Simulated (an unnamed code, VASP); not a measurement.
**One calculation of W15C16, two programs**

File INCAR:

```
PREC = Accurate ; ENCUT = 520
EDIFF = 1E-6 ; ISMEAR = 1
SIGMA = 0.1 ; LREAL = Auto
LASPH = T ; NELM = 120
ALGO = Normal ; ISIF = 2
LWAVE = F ; LCHARG = T
GGA = PE ; LELF = T
LVHAR = T ; NBANDS = 158
GGA_COMPAT = F
```

The input KPOINTS:

```
Automatic mesh
0
Gamma
  2 2 3
```

Contents of POSCAR:

```
W15C16
1.0
   -2.9220740600      5.0611807300      5.6926483200
    5.8441481100      0.0000000000      5.6926483200
    2.9220740600      5.0611807300      0.0000000000
W C
15 16
Direct
   -0.0010033900      0.0008150000      0.0050933900
    0.2511776000      0.2418980100      0.2510884400
    0.0096903000     -0.0107940000      0.5016127400
    0.2659719400      0.2553881900      0.7364006400
    0.0036870600      0.4973480100      0.0018583900
    0.3763937900      0.6467501500      0.4112002500
    0.0172584700      0.5089935900      0.4856673900
    0.2446488800      0.7555650700      0.8014641800
    0.4929601600     -0.0138452300      0.0044570800
    0.7470965700      0.2507429100      0.2588820400
    0.4985417800     -0.0054981200      0.5004723100
    0.7545408800      0.2479346900      0.7351919000
    0.4996939000      0.4954390600     -0.0105491500
    0.7472047400      0.7351130400      0.2540029600
    0.7606487100      0.7481596000      0.7343194900
    0.0339163500      0.2091856100      0.1308543500
    0.2969039900      0.4516091900      0.3558273100
    0.0358834900      0.2131707300      0.6312946700
    0.2857779400      0.4654875500      0.8783239000
    0.0207576500      0.7136482200      0.1264285500
    0.2902372200      0.9409655800      0.4003914100
    0.0527398500      0.7073219500      0.6390509100
    0.2857820100      0.9789172600      0.8648729300
    0.5396748700      0.2070667600      0.1142965000
    0.8077722700      0.4580721100      0.3664891300
    0.5402619800      0.1915509700      0.6309467400
    0.7893630100      0.4592644300      0.8639786400
    0.5538693900      0.7068609800      0.0770300500
    0.7867703300      0.9651521400      0.3637281600
    0.5296254200      0.7031305200      0.6241228500
    0.7879617900      0.9632332600      0.8693082600
```

Input for the unnamed code:

```yaml
crystal:
  lattice:
    - [-2.92207406, 5.06118073, 5.69264832]
    - [5.84414811, 0.0, 5.69264832]
    - [2.92207406, 5.06118073, 0.0]
  atoms:
    - { symbol: W, position: [-0.00100339, 0.000815, 0.00509339] }
    - { symbol: W, position: [0.2511776, 0.24189801, 0.25108844] }
    - { symbol: C, position: [0.03391635, 0.20918561, 0.13085435] }
    - { symbol: C, position: [0.29690399, 0.45160919, 0.35582731] }
    - { symbol: W, position: [0.0096903, -0.010794, 0.50161274] }
    - { symbol: W, position: [0.26597194, 0.25538819, 0.73640064] }
    - { symbol: C, position: [0.03588349, 0.21317073, 0.63129467] }
    - { symbol: C, position: [0.28577794, 0.46548755, 0.8783239] }
    - { symbol: W, position: [0.00368706, 0.49734801, 0.00185839] }
    - { symbol: W, position: [0.37639379, 0.64675015, 0.41120025] }
    - { symbol: C, position: [0.02075765, 0.71364822, 0.12642855] }
    - { symbol: C, position: [0.29023722, 0.94096558, 0.40039141] }
    - { symbol: W, position: [0.01725847, 0.50899359, 0.48566739] }
    - { symbol: W, position: [0.24464888, 0.75556507, 0.80146418] }
    - { symbol: C, position: [0.05273985, 0.70732195, 0.63905091] }
    - { symbol: C, position: [0.28578201, 0.97891726, 0.86487293] }
    - { symbol: W, position: [0.49296016, -0.01384523, 0.00445708] }
    - { symbol: W, position: [0.74709657, 0.25074291, 0.25888204] }
    - { symbol: C, position: [0.53967487, 0.20706676, 0.1142965] }
    - { symbol: C, position: [0.80777227, 0.45807211, 0.36648913] }
    - { symbol: W, position: [0.49854178, -0.00549812, 0.50047231] }
    - { symbol: W, position: [0.75454088, 0.24793469, 0.7351919] }
    - { symbol: C, position: [0.54026198, 0.19155097, 0.63094674] }
    - { symbol: C, position: [0.78936301, 0.45926443, 0.86397864] }
    - { symbol: W, position: [0.4996939, 0.49543906, -0.01054915] }
    - { symbol: W, position: [0.74720474, 0.73511304, 0.25400296] }
    - { symbol: C, position: [0.55386939, 0.70686098, 0.07703005] }
    - { symbol: C, position: [0.78677033, 0.96515214, 0.36372816] }
    - { symbol: W, position: [0.76064871, 0.7481596, 0.73431949] }
    - { symbol: C, position: [0.52962542, 0.70313052, 0.62412285] }
    - { symbol: C, position: [0.78796179, 0.96323326, 0.86930826] }
basis:
  ecutwfc: 420
  xc_grid: 2
hamiltonian:
  xc: pbe
  pseudopotentials: { kind: paw, paw: { folder: soft_1 } }
kpoints:
  mp_grid: { grid: [2, 2, 3] }
scf:
  occupations: { method: methfessel_paxton, width: 0.1 }
  max_iter: 160
output:
  forces: true
  eigenvalues: true
checkpoint:
  write: "../q0.top.mesh.run"
  compress: false
  write_wavefunctions: false
  write_every: 100000
```

Alike in both runs: task single point; functional PBE; k mesh 2 × 2 × 3; occupations methfessel-paxton of order 1, width 0.1 eV; no spin polarisation.

|  | VASP | unnamed code |
| --- | --- | --- |
| version | VASP 6.6.1 | unnamed code |
| potentials or method | VASP PAW PBE potentials, release 64 (W_sv, C) | plane-wave PAW DFT |
| plane-wave cutoff (eV) | 520 | 420 |
| valence electrons in the cell | 274 | 274 |

|  | VASP | unnamed code | unnamed code less VASP |
| --- | --- | --- | --- |
| rms of the force components (eV/Å) | 0.696 | 0.694 | -0.0022 |

The k mesh is coarse, so the values compare programs but aren't converged. Neither program's run includes spin-orbit coupling.

Cost of the runs:

- unnamed code: 13 s of wall time on 8 threads of an AMD EPYC 7R43 (Zen 3), started by `dft run input.yaml --threads 8 --pin off --max-ram 19783MiB --backend cpu --events-out ev --progress --plain --runs-dir out`.

Each time is that of a single run on a shared host, so it is rough. A run may also have computed things that aren't shown. The unnamed code was a development build. These times show the scale of the cost.
